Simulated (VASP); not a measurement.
# Mg3ZrN2 (P6/mmm) in VASP: relaxation of cell and atoms with PBE

Aim: the relaxation of cell and atoms of Mg3ZrN2 with PBE.

All numbers are computed with VASP 6.6.1; they aren't measurements. Logs are shortened: lines on timing, memory, paths and dates and some standing lists are left out, and cuts for length are marked.

**1. The cell of the first run**

Symmetry: P6/mmm, No. 191, hexagonal system. Conventional cell: a = 5.484 Å, b = 5.484 Å, c = 3.104 Å, α = 90.00°, β = 90.00°, γ = 120.00°. Mg (site symmetry mmm) has 4 N at 2.22 Å and 4 Mg at 2.74 Å within 2.9 Å. Zr (site symmetry 6/mmm) has 2 Zr at 3.10 Å and 12 Mg at 3.15 Å and 6 N at 3.17 Å within 4.1 Å. Within 2.9 Å of N (site symmetry -6m2) lie 6 Mg at 2.22 Å.

The cell was generated, and may not be a known phase.

**2. Relaxation of cell and atoms, PBE**

File INCAR:

```
SYSTEM = Mg3ZrN2
PREC = Accurate
ENCUT = 600
EDIFF = 1E-7
ISMEAR = 0
SIGMA = 0.1
LREAL = .FALSE.
LASPH = .TRUE.
NELM = 120
ALGO = Normal
ISIF = 3
LWAVE = .FALSE.
LCHARG = .FALSE.
GGA = PE
IBRION = 2
NSW = 100
EDIFFG = -0.01
GGA_COMPAT = .FALSE.
NELMIN = 4
```

File KPOINTS:

```
Automatic mesh
0
G
  12 12 12
  0 0 0
```

File POSCAR:

```
Mg3ZrN2
1.0
    5.4835600064      0.0000000000      0.0000000000
   -2.7417800032      4.7489022687      0.0000000000
    0.0000000000      0.0000000000      3.1044687993
Mg Zr N
3 1 2
Direct
    0.5000000000      0.0000000000      0.0000000000
    0.0000000000      0.5000000000      0.0000000000
    0.5000000000      0.5000000000      0.0000000000
    0.0000000000      0.0000000000      0.5000000000
    0.6666666667      0.3333333333      0.5000000000
    0.3333333333      0.6666666667      0.5000000000
```

Potentials or basis: VASP PAW PBE potentials, release 64 (Mg, Zr_sv, N).

Launch:

```
cat potpaw_PBE.64/Mg/POTCAR potpaw_PBE.64/Zr_sv/POTCAR potpaw_PBE.64/N/POTCAR > POTCAR
mpirun -np 1 vasp_std > vasp.out
```

OUTCAR:

```text
SYSTEM = Mg3ZrN2
   PREC = Accurate
   ENCUT = 600
   EDIFF = 1E-7
   ISMEAR = 0
   LREAL = .FALSE.
   LASPH = .TRUE.
   NELM = 120
   ISIF = 3
   GGA = PE
   IBRION = 2
   NSW = 100
   EDIFFG = -0.01
   NELMIN = 4

 ion  position               nearest neighbor table
   1  0.500  0.000  0.000-   5 2.22   6 2.22   5 2.22   6 2.22   2 2.74   3 2.74   3 2.74   2 2.74
                             4 3.15   4 3.15   4 3.15   4 3.15
   2  0.000  0.500  0.000-   5 2.22   6 2.22   5 2.22   6 2.22   1 2.74   1 2.74   3 2.74   3 2.74
                             4 3.15   4 3.15   4 3.15   4 3.15
   3  0.500  0.500  0.000-   5 2.22   6 2.22   5 2.22   6 2.22   1 2.74   1 2.74   2 2.74   2 2.74
                             4 3.15   4 3.15   4 3.15   4 3.15
   4  0.000  0.000  0.500-   2 3.15   3 3.15   2 3.15   3 3.15   2 3.15   2 3.15   3 3.15   3 3.15
                             1 3.15   1 3.15   1 3.15   1 3.15
   5  0.667  0.333  0.500-   1 2.22   1 2.22   2 2.22   2 2.22   3 2.22   3 2.22
   6  0.333  0.667  0.500-   1 2.22   1 2.22   2 2.22   2 2.22   3 2.22   3 2.22

  LATTYP: Found a hexagonal cell.
 ALAT       =     5.4835600064
 C/A-ratio  =     0.5661411192

  Lattice vectors:

 A1 = (   5.4835600064,   0.0000000000,   0.0000000000)
 A2 = (  -2.7417800032,   4.7489022687,   0.0000000000)
 A3 = (   0.0000000000,   0.0000000000,   3.1044687993)

Analysis of symmetry for initial positions (statically):
=====================================================================
 Subroutine PRICEL returns:
 Original cell was already a primitive cell.

 Routine SETGRP: Setting up the symmetry group for a
 hexagonal supercell.

 Subroutine GETGRP returns: Found 24 space group operations
 (whereof 24 operations were pure point group operations)
 out of a pool of 24 trial point group operations.

The static configuration has the point symmetry D_6h.

Analysis of symmetry for dynamics (positions and initial velocities):
=====================================================================
 Subroutine PRICEL returns:
 Original cell was already a primitive cell.

 Routine SETGRP: Setting up the symmetry group for a
 hexagonal supercell.

 Subroutine GETGRP returns: Found 24 space group operations
 (whereof 24 operations were pure point group operations)
 out of a pool of 24 trial point group operations.

The dynamic configuration has the point symmetry D_6h.

 Subroutine INISYM returns: Found 24 space group operations
 (whereof 24 operations are pure point group operations),
 and found     1 'primitive' translations

----------------------------------------------------------------------------------------

                                     Primitive cell

  volume of cell :      80.8431

  direct lattice vectors                    reciprocal lattice vectors
     5.483560006  0.000000000  0.000000000     0.182363282  0.105287490  0.000000000
    -2.741780003  4.748902269  0.000000000     0.000000000  0.210574980  0.000000000
     0.000000000  0.000000000  3.104468799     0.000000000  0.000000000  0.322116299

  length of vectors
     5.483560006  5.483560006  3.104468799     0.210574980  0.210574980  0.322116299

  position of ions in fractional coordinates (direct lattice)
     0.500000000  0.000000000  0.000000000
     0.000000000  0.500000000  0.000000000
     0.500000000  0.500000000  0.000000000
     0.000000000  0.000000000  0.500000000
     0.666666667  0.333333333  0.500000000
     0.333333333  0.666666667  0.500000000

  ion indices of the primitive-cell ions
   primitive index   ion index
                 1           1
                 2           2
                 3           3
                 4           4
                 5           5
                 6           6

----------------------------------------------------------------------------------------

 KPOINTS: Automatic mesh

Automatic generation of k-mesh.
 Grid dimensions read from file:
 generate k-points for:   12   12   12

 Generating k-lattice:

  Cartesian coordinates                     Fractional coordinates (reciprocal lattice)
     0.015196940  0.008773957  0.000000000     0.083333333  0.000000000  0.000000000
     0.000000000  0.017547915  0.000000000     0.000000000  0.083333333  0.000000000
     0.000000000  0.000000000  0.026843025     0.000000000  0.000000000  0.083333333

  Length of vectors
     0.017547915  0.017547915  0.026843025

  Shift w.r.t. Gamma in fractional coordinates (k-lattice)
     0.000000000  0.000000000  0.000000000

 Subroutine IBZKPT returns following result:
 ===========================================

 Found    133 irreducible k-points:

 Following reciprocal coordinates:
            Coordinates               Weight
  0.000000  0.000000  0.000000      1.000000
  0.083333  0.000000  0.000000      6.000000
  0.166667  0.000000  0.000000      6.000000
  0.250000 -0.000000  0.000000      6.000000
  0.333333  0.000000  0.000000      6.000000
  0.416667  0.000000  0.000000      6.000000
[... 16 lines left out ...]
  0.250000 -0.000000  0.083333     12.000000
  0.333333  0.000000  0.083333     12.000000
 [... further k-points ...]
   k-points           NKPTS =    133   k-points in BZ     NKDIM =    133   number of bands    NBANDS=     18
   number of dos      NEDOS =    301   number of ions     NIONS =      6
   total plane-waves  NPLWV =  64512
   dimension x,y,z NGX =    48 NGY =   48 NGZ =   28
   dimension x,y,z NGXF=    96 NGYF=   96 NGZF=   56
   ions per type =               3   1   2
   NGX,Y,Z   is equivalent  to a cutoff of  14.55, 14.55, 14.99 a.u.
   NGXF,Y,Z  is equivalent  to a cutoff of  29.10, 29.10, 29.99 a.u.
 SYSTEM =  Mg3ZrN2
   PREC   = accura    normal or accurate (medium, high low for compatibility)
   ISTART =      0    job   : 0-new  1-cont  2-samecut
   ICHARG =      2    charge: 1-file 2-atom 10-const
   ISPIN  =      1    spin polarized calculation?
   LNONCOLLINEAR =      F non collinear calculations
   LSORBIT =      F    spin-orbit coupling
   LASPH  =      T    aspherical Exc in radial PAW
   ENCUT  =  600.0 eV  44.10 Ry    6.64 a.u.  10.95 10.95  6.20*2*pi/ulx,y,z
   NELM   =    120;   NELMIN=  4; NELMDL= -5     # of ELM steps
   EDIFF  = 0.1E-06   stopping-criterion for ELM
   LREAL  =      F    real-space projection
   EDIFFG = -.1E-01   stopping-criterion for IOM
   NSW    =    100    number of steps for IOM
   IBRION =      2    ionic relax: 0-MD 1-quasi-New 2-CG
   NFREE  =      1    steps in history (QN), initial steepest desc. (CG)
   ISIF   =      3    stress and relaxation
   ISYM   =      2    0-nonsym 1-usesym 2-fastsym
   POTIM  = 0.5000    time-step for ionic-motion
   TEBEG  =    0.0;   TEEND  =   0.0 temperature during run
   PSTRESS=    0.0 pullay stress
   NELECT =      28.0000    total number of electrons
   NUPDOWN=      -1.0000    fix difference up-down
   EMIN   =  10.00;   EMAX   =-10.00  energy-range for DOS
   EFERMI =   0.00;   METHOD = LEGACY
   ISMEAR =     0;   SIGMA  =   0.10  broadening in eV -4-tet -1-fermi 0-gaus
   EFERMI_NEDOS =   21; number of points for ismear=-14 and -15
   IALGO  =     38    algorithm
   IMIX   =      4    mixing-type and parameters
     AMIX     =   0.40;   BMIX     =  1.00
     AMIX_MAG =   1.60;   BMIX_MAG =  1.00
  volume/ion in A,a.u.               =      13.47        90.93
  Fermi-wavevector in a.u.,A,eV,Ry     =   1.149687  2.172594 17.983926  1.321781
  Thomas-Fermi vector in A             =   2.286356
   LORBIT       =      0    0 simple, 1 ext, 2 COOP (PROOUT), +10 PAW based schemes
   GGA     = PE    functional components
   LHFCALC =     F    Hartree Fock is set to
   AEXX    =    0.0000 exact exchange contribution
   IVDW    =     0    specifies the selected vdW correction
   LEPSILON=     F    determine dielectric tensor
   LRPA    =     F    only Hartree local field effects (RPA)
 conjugate gradient relaxation of ions
 non-spin polarized calculation
 Gauss-broadening in eV      SIGMA  =   0.10
  energy-cutoff  :      600.00
  volume of cell :       80.84
 maximum number of plane-waves:      2718
 NGX is ok and might be reduce to    48
   NGX = 21   NGY = 21   NGZ = 13

--------------------------------------- Ionic step        1  -------------------------------------------

 number of electron      28.0000001 magnetization

 Free energy of the ion-electron system (eV)
  ---------------------------------------------------
  ext. energy  EPLUGINS =         0.00000000
  ---------------------------------------------------
  free energy    TOTEN  =       -30.87026763 eV

  energy without entropy =      -30.85269776  energy(sigma->0) =      -30.86148269

------------------------ aborting loop because EDIFF is reached ----------------------------------------

  FORCE on cell =-STRESS in cart. coord.  units (eV):
  Direction    XX          YY          ZZ          XY          YZ          ZX
  --------------------------------------------------------------------------------------
  -------------------------------------------------------------------------------------
  Total       -0.4788919     -0.4788919     -0.1681445      0.0000000     -0.0000000     -0.0000000
  in kB       -9.4908466     -9.4908466     -3.3323453      0.0000000     -0.0000000     -0.0000000
  external PRESSURE =      -7.4380128 kB  Pullay stress =       0.0000000 kB
[... 105 lines left out ...]
  energy  without entropy=      -30.8553073410  energy(sigma->0) =      -30.86374264

--------------------------------------- Ionic step        4  -------------------------------------------

 number of electron      28.0000001 magnetization

 Free energy of the ion-electron system (eV)
  ---------------------------------------------------
  ext. energy  EPLUGINS =         0.00000000
  ---------------------------------------------------
  free energy    TOTEN  =       -30.87248017 eV

  energy without entropy =      -30.85591448  energy(sigma->0) =      -30.86419733

 E-fermi :   6.3046     XC(G=0): -10.6974

 val. band max:        6.2950045760   @ k =   0.3333   0.2500   0.2500
 cond. band min:       6.3060922592   @ k =   0.3333   0.1667   0.0833
 fundamental gap:      0.0110876833
 Fermi energy:         6.3045680893

 k-point     1 :       0.0000    0.0000    0.0000
  band No.  band energies     occupation
      1     -43.0363      2.00000
      2     -21.2398      2.00000
      3     -21.2398      2.00000
      4     -20.3804      2.00000
      5      -8.4427      2.00000
      6      -7.2466      2.00000
[... 10 lines left out ...]
     17       8.9080      0.00000
     18       8.9293      0.00000
[... 466 lines left out ...]
      2     -21.2382      2.00000
      3     -21.2355      2.00000
      4     -20.4258      2.00000
      5      -8.1301      2.00000
      6      -7.4947      2.00000
[... 10 lines left out ...]
     17       7.8996      0.00000
     18       8.0844      0.00000

 [... further k-points ...]
[... 5 lines left out ...]
  --------------------------------------------------------------------------------------
  -------------------------------------------------------------------------------------
  Total       -0.0056005     -0.0056005      0.0522685     -0.0000000     -0.0000000     -0.0000000
  in kB       -0.1119604     -0.1119604      1.0449021     -0.0000000     -0.0000000     -0.0000000
  external PRESSURE =       0.2736604 kB  Pullay stress =       0.0000000 kB
[... 21 lines left out ...]
  FREE ENERGIE OF THE ION-ELECTRON SYSTEM (eV)
  ---------------------------------------------------
  free  energy   TOTEN  =       -30.8724801745 eV

  energy  without entropy=      -30.8559144820  energy(sigma->0) =      -30.86419733

 reached required accuracy - stopping structural energy minimisation
```

It took 14 min on 1 thread of Oxide Virtual Turin-like, shared host; peak memory 0.42 GiB.

Results:

```yaml
Free_energy: -30.8725 eV
Relaxed_volume: 13.36 Å³/atom
Relaxed_cell: a = 5.459 Å, b = 5.459 Å, c = 3.106 Å, α = 90.00°, β = 90.00°, γ = 120.00°
Space_group_after_relaxing_to_0.1_Å: P6/mmm (No. 191)
Energy_gained_by_relaxing: 0.4 meV/atom
Ionic_steps: 4
Pressure_after_relaxing: 0.0 GPa
Band_gap_on_the_k_mesh: zero (bands 14 and 15 overlap by 1.03 eV)
```

The path:
| step | energy change (eV) | largest force (eV/Å) | pressure (GPa) | volume (Å³) |
| --- | --- | --- | --- | --- |
| 1 | 0.0000 | 0.0000 | -0.74 | 80.84 |
| 2 | -0.0019 | 0.0000 | 0.13 | 80.11 |
| 3 | -0.0019 | 0.0000 | 0.11 | 80.14 |
| 4 | -0.0022 | 0.0000 | 0.03 | 80.14 |

Final structure:
```
Mg Zr N
1.0
     5.45858    0.00000    0.00000
    -2.72929    4.72727    0.00000
     0.00000    0.00000    3.10589
Mg Zr N
3 1 2
Direct
  0.50000 0.00000 0.00000
  0.00000 0.50000 0.00000
  0.50000 0.50000 0.00000
  0.00000 0.00000 0.50000
  0.66667 0.33333 0.50000
  0.33333 0.66667 0.50000
```
